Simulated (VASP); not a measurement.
# PbS (Galena) (Fm-3m) in VASP: notebook, part 2 of 2

VASP 6.6.1. The steps go on from the part before.

**3. Vibrations by perturbation theory, PBE**

Input file INCAR:

```
  ALGO = Normal
  EDIFF = 1E-8
  ENCUT = 520
  GGA = PE
  IBRION = 8
  ISIF = 2
  ISMEAR = -1
  LASPH = T
  LCHARG = F
  LREAL = F
  LWAVE = F
  NBANDS = 17
  NELM = 100
  NSW = 1
  PREC = Accurate
  SIGMA = 0.05
```

Input file KPOINTS:

```
k-points
0
Gamma
  6 6 6
```

Input file POSCAR:

```
PbS
1.0
    0.0000000000      2.9657500000      2.9657500000
    2.9657500000      0.0000000000      2.9657500000
    2.9657500000      2.9657500000      0.0000000000
Pb S
1 1
Direct
    0.0000000000      0.0000000000      0.0000000000
    0.5000000000      0.5000000000      0.5000000000
```

Potentials or basis: VASP PAW PBE potentials, release 64 (Pb_d, S).

Started as:

```
cat potpaw_PBE.64/Pb_d/POTCAR potpaw_PBE.64/S/POTCAR > POTCAR
mpirun -np 1 vasp_std > vasp.out
```

OUTCAR:

```text
EDIFF = 1E-8
   ENCUT = 520
   GGA = PE
   IBRION = 8
   ISIF = 2
   ISMEAR = -1
   LASPH = T
   LREAL = F
   NELM = 100
   NSW = 1
   PREC = Accurate

 ion  position               nearest neighbor table
   1  0.000  0.000  0.000-   2 2.97   2 2.97   2 2.97   2 2.97   2 2.97   2 2.97
   2  0.500  0.500  0.500-   1 2.97   1 2.97   1 2.97   1 2.97   1 2.97   1 2.97

  LATTYP: Found a face centered cubic cell.
 ALAT       =     5.9315000000

  Lattice vectors:

 A1 = (   0.0000000000,   2.9657500000,   2.9657500000)
 A2 = (   2.9657500000,   0.0000000000,   2.9657500000)
 A3 = (   2.9657500000,   2.9657500000,   0.0000000000)

Analysis of symmetry for initial positions (statically):
=====================================================================
 Subroutine PRICEL returns:
 Original cell was already a primitive cell.

 Routine SETGRP: Setting up the symmetry group for a
 face centered cubic supercell.

 Subroutine GETGRP returns: Found 48 space group operations
[... 9 lines left out ...]

 Routine SETGRP: Setting up the symmetry group for a
 face centered cubic supercell.

 Subroutine GETGRP returns: Found 48 space group operations
[... 11 lines left out ...]
                                     Primitive cell

  volume of cell :      52.1715

  direct lattice vectors                    reciprocal lattice vectors
     0.000000000  2.965750000  2.965750000    -0.168591419  0.168591419  0.168591419
     2.965750000  0.000000000  2.965750000     0.168591419 -0.168591419  0.168591419
     2.965750000  2.965750000  0.000000000     0.168591419  0.168591419 -0.168591419

  length of vectors
     4.194203873  4.194203873  4.194203873     0.292008903  0.292008903  0.292008903

  position of ions in fractional coordinates (direct lattice)
     0.000000000  0.000000000  0.000000000
     0.500000000  0.500000000  0.500000000

  ion indices of the primitive-cell ions
   primitive index   ion index
                 1           1
                 2           2

----------------------------------------------------------------------------------------

 KPOINTS: k-points

Automatic generation of k-mesh.
 Grid dimensions read from file:
 generate k-points for:    6    6    6

 Generating k-lattice:

  Cartesian coordinates                     Fractional coordinates (reciprocal lattice)
    -0.028098570  0.028098570  0.028098570     0.166666667  0.000000000  0.000000000
     0.028098570 -0.028098570  0.028098570     0.000000000  0.166666667  0.000000000
     0.028098570  0.028098570 -0.028098570     0.000000000  0.000000000  0.166666667

  Length of vectors
     0.048668150  0.048668150  0.048668150

  Shift w.r.t. Gamma in fractional coordinates (k-lattice)
     0.000000000  0.000000000  0.000000000
[... 87 lines left out ...]
  free energy    TOTEN  =        -8.75765927 eV

  energy without entropy =       -8.75722401  energy(sigma->0) =       -8.75744164

 E-fermi :   6.0032     XC(G=0):  -9.6833

 val. band max:        5.8203886046   @ k =   0.5000   0.0000   0.0000
 cond. band min:       6.1860617244   @ k =   0.5000   0.0000   0.0000
 fundamental gap:      0.3656731198
 Fermi energy:         6.0032253255

 k-point     1 :       0.0000    0.0000    0.0000
  band No.  band energies     occupation
      1     -11.0011      2.00000
      2     -11.0011      2.00000
      3     -11.0011      2.00000
      4     -10.9848      2.00000
      5     -10.9848      2.00000
      6      -7.7778      2.00000
[... 299 lines left out ...]
      6      -6.0769      2.00000
[... 9 lines left out ...]
     16      17.6643      0.00000
     17      18.0748      0.00000

------------------------ aborting loop because EDIFF is reached ----------------------------------------

  FORCE on cell =-STRESS in cart. coord.  units (eV):
  Direction    XX          YY          ZZ          XY          YZ          ZX
  --------------------------------------------------------------------------------------
  -------------------------------------------------------------------------------------
  Total        0.6927692      0.6927692      0.6927692     -0.0000000      0.0000000      0.0000000
  in kB       21.2748037     21.2748037     21.2748037     -0.0000000      0.0000000      0.0000000
  external PRESSURE =      21.2748037 kB  Pullay stress =       0.0000000 kB

 VOLUME and BASIS-vectors are now :
 -----------------------------------------------------------------------------
  energy-cutoff  :      520.00
  volume of cell :       52.17
      direct lattice vectors                 reciprocal lattice vectors
     0.000000000  2.965750000  2.965750000    -0.168591419  0.168591419  0.168591419
     2.965750000  0.000000000  2.965750000     0.168591419 -0.168591419  0.168591419
     2.965750000  2.965750000  0.000000000     0.168591419  0.168591419 -0.168591419

 POSITION                                       TOTAL-FORCE (eV/Angst)
 -----------------------------------------------------------------------------------
      0.00000      0.00000      0.00000         0.000000      0.000000      0.000000
      2.96575      2.96575      2.96575        -0.000000     -0.000000     -0.000000
 -----------------------------------------------------------------------------------
    total drift:                                0.000000     -0.000000     -0.000000

  FREE ENERGIE OF THE ION-ELECTRON SYSTEM (eV)
  ---------------------------------------------------
  free  energy   TOTEN  =        -8.7576592706 eV

  energy  without entropy=       -8.7572240119  energy(sigma->0) =       -8.75744164

[... ionic steps 2 to 3 ...]

--------------------------------------- Ionic step        4  -------------------------------------------

------------------------ aborting loop because EDIFF is reached ----------------------------------------

[... ionic steps 5 to 6 ...]

--------------------------------------- Ionic step        7  -------------------------------------------

 Free energy of the ion-electron system (eV)
  ---------------------------------------------------
  ---------------------------------------------------
  free energy    TOTEN  =        -0.10850311 eV

  energy without entropy =       -0.10850311

------------------------ aborting loop because EDIFF is reached ----------------------------------------

 INTERNAL STRAIN TENSOR  FOR ION    2  DIRECTION 1   (eV/Angst):
 -----------------------------------------------------------------------------
    -0.00507  0.00000 -0.00000
    -0.00000  0.00848  0.00000
     0.00000  0.00000  0.00848

 INTERNAL STRAIN TENSOR FOR ION    2 for displacements in x,y,z  (eV/Angst):
          X           Y           Z          XY          YZ          ZX
  --------------------------------------------------------------------------------
  x     0.00000     0.00000     0.00000     0.00000     0.00000     0.00000
  y     0.00000     0.00000     0.00000     0.00000     0.00000     0.00000
  z     0.00000     0.00000     0.00000     0.00000     0.00000     0.00000

 SECOND DERIVATIVES (NOT SYMMETRIZED)
 ------------------------------------
               1X          1Y          1Z          2X          2Y          2Z
  1X    -0.324095    0.000000    0.000000    0.324095    0.000000    0.000000
  1Y     0.000000   -0.324095    0.000000    0.000000    0.324095    0.000000
  1Z     0.000000    0.000000   -0.324095    0.000000    0.000000    0.324095
  2X     0.328401    0.000000    0.000000   -0.328401    0.000000    0.000000
  2Y     0.000000    0.328401    0.000000    0.000000   -0.328401    0.000000
  2Z     0.000000    0.000000    0.328401    0.000000    0.000000   -0.328401

 Eigenvectors and eigenvalues of the dynamical matrix
 ----------------------------------------------------

   1 f  =    1.698616 THz    10.672717 2PiTHz   56.659722 cm-1     7.024907 meV
             X         Y         Z           dx          dy          dz
      0.000000  0.000000  0.000000     0.000000    0.364002    0.000000
      2.965750  2.965750  2.965750     0.000000   -0.931398    0.000000
[... 21 lines left out ...]
   6 f/i=    0.003800 THz     0.023878 2PiTHz    0.126765 cm-1     0.015717 meV
             X         Y         Z           dx          dy          dz
      0.000000  0.000000  0.000000     0.000000    0.000000    0.931398
      2.965750  2.965750  2.965750     0.000000    0.000000    0.364002

--------------------------------------------------------------------------------------------------------

 ELASTIC MODULI CONTR FROM IONIC RELAXATION (kBar)
 Direction    XX          YY          ZZ          XY          YZ          ZX
 --------------------------------------------------------------------------------
 XX           0.0000      0.0000      0.0000      0.0000      0.0000      0.0000
 YY           0.0000      0.0000      0.0000      0.0000      0.0000      0.0000
 ZZ           0.0000      0.0000      0.0000      0.0000      0.0000      0.0000
 XY           0.0000      0.0000      0.0000      0.0000      0.0000      0.0000
 YZ           0.0000      0.0000      0.0000      0.0000      0.0000      0.0000
 ZX           0.0000      0.0000      0.0000      0.0000      0.0000      0.0000
 --------------------------------------------------------------------------------
```

OSZICAR:

```text
N       E                     dE             d eps       ncg     rms          rms(c)
DAV:   1     0.158393927070E+03    0.15839E+03   -0.98111E+03   544   0.123E+03
DAV:   2     0.244406718980E+01   -0.15595E+03   -0.15092E+03   613   0.315E+02
DAV:   3    -0.894460270372E+01   -0.11389E+02   -0.11333E+02   676   0.893E+01
DAV:   4    -0.922994034609E+01   -0.28534E+00   -0.28511E+00   735   0.158E+01
[... 45 lines left out ...]
RMM:  10    -0.108503137409E+00   -0.11195E-06   -0.14169E-09  2059   0.331E-04    0.389E-05
RMM:  11    -0.108503167159E+00   -0.29750E-07   -0.97159E-09  1975   0.196E-04    0.461E-06
RMM:  12    -0.108503100697E+00    0.66461E-07   -0.10778E-08  2038   0.143E-04    0.283E-06
RMM:  13    -0.108503110788E+00   -0.10091E-07    0.33901E-09  1890   0.125E-04    0.104E-06
RMM:  14    -0.108503110425E+00    0.36284E-09    0.83311E-08  1691   0.118E-04    0.574E-07
 Linear response finished
```

stdout:

```text
POSCAR found type information on POSCAR PbS
 POSCAR found :  2 types and       2 ions
 scaLAPACK will be used
 LDA part: xc-table for (Slater+PW92), standard interpolation
 POSCAR, INCAR and KPOINTS ok, starting setup
 FFT: planning ... GRIDC
 FFT: planning ... GRID_SOFT
 FFT: planning ... GRID
 WAVECAR not read
 entering main loop
 Linear response reoptimize wavefunctions to high precision
 Linear response DOF=           2
 Linear response progress:
 first order change of Fermi-energy   0.18213E-04
 force on displaced ion       1 direction 1 :  -0.324   0.000   0.000
 Linear response progress:
 first order change of Fermi-energy   0.80190E-03
 force on displaced ion       2 direction 1 :  -0.328   0.000   0.000
 Linear response finished
```

Run time: 3.2 min. Hardware: 1 thread of Intel Xeon 8259CL, shared host; peak memory 0.25 GiB.

What came out:

```yaml
Highest_phonon_frequency_at_Γ_LO-TO_splitting_left_out: 57 cm⁻¹
```

Phonon frequencies in cm⁻¹ (negative: imaginary):
| q point | frequencies |
| --- | --- |
| (0.000, 0.000, 0.000) | 0 0 0 57 57 57 |

Caveat: the cell wasn't relaxed at this level first, which shifts response properties; spin-orbit coupling is left out, which moves the levels of the heavy elements.

**4. Elastic constants, PBE**

Input file INCAR:

```
SYSTEM = PbS
  ALGO = Normal
  EDIFF = 1E-8
  ENCUT = 600
  GGA = PE
  IBRION = 6
  ISIF = 3
  ISMEAR = -1
  LASPH = .TRUE.
  LCHARG = .TRUE.
  LREAL = .FALSE.
  LWAVE = .FALSE.
  NELM = 80
  NFREE = 2
  NSW = 1
  POTIM = 0.015
  PREC = Accurate
  SIGMA = 0.05
```

Input file KPOINTS:

```
k-points
0
G
  6 6 6
  0 0 0
```

POSCAR is that of step 3.

Started as:

```
cat potpaw_PBE.64/Pb_d/POTCAR potpaw_PBE.64/S/POTCAR > POTCAR
mpirun -np 1 vasp_std > vasp.out
```

Wall time 12 min (1 thread of AMD EPYC 7R43 (Zen 3), shared host); peak memory 0.24 GiB.

It converged, with:

```yaml
Elastic_constants_C11_C12_C44: 150, 18, 19 GPa
Voigt_bulk_modulus: 62 GPa
Highest_phonon_frequency_at_Γ_LO-TO_splitting_left_out: 57 cm⁻¹
```

Phonon frequencies in cm⁻¹ (negative: imaginary):
```csv
q point,frequencies
"(0.000, 0.000, 0.000)",0 0 0 57 57 57
```

Elastic tensor in Voigt notation (GPa, in the Cartesian axes of the cell as first typed):
```
150  18  18   0   0   0
 18 150  18   0   0   0
 18  18 150   0   0   0
  0   0   0  19   0   0
  0   0   0   0  19   0
  0   0   0   0   0  19
```

Clamped-ion elastic tensor (GPa):
```
150  18  18   0   0   0
 18 150  18   0   0   0
 18  18 150   0   0   0
  0   0   0  19   0   0
  0   0   0   0  19   0
  0   0   0   0   0  19
```

Pressure term: the cell is under a pressure of 2.2 GPa, the mean of the first three numbers on OUTCAR's first "in kB" line. That line isn't among those quoted here. By the convention of its IBRION = 6 tables, VASP leaves the pressure out of the nine constants of the upper-left block (C11, C12, …, C33). The slopes of stress against strain, which give the moduli and decide stability, include it. So 2.2 GPa was added to those nine, and the others, such as C44, are unchanged. That makes C11 150 GPa in place of 148, and the Voigt bulk modulus 62 GPa in place of 60.

Caveat: the cell is under stress, which shifts elastic constants; spin-orbit coupling is left out, which moves the levels of the heavy elements.
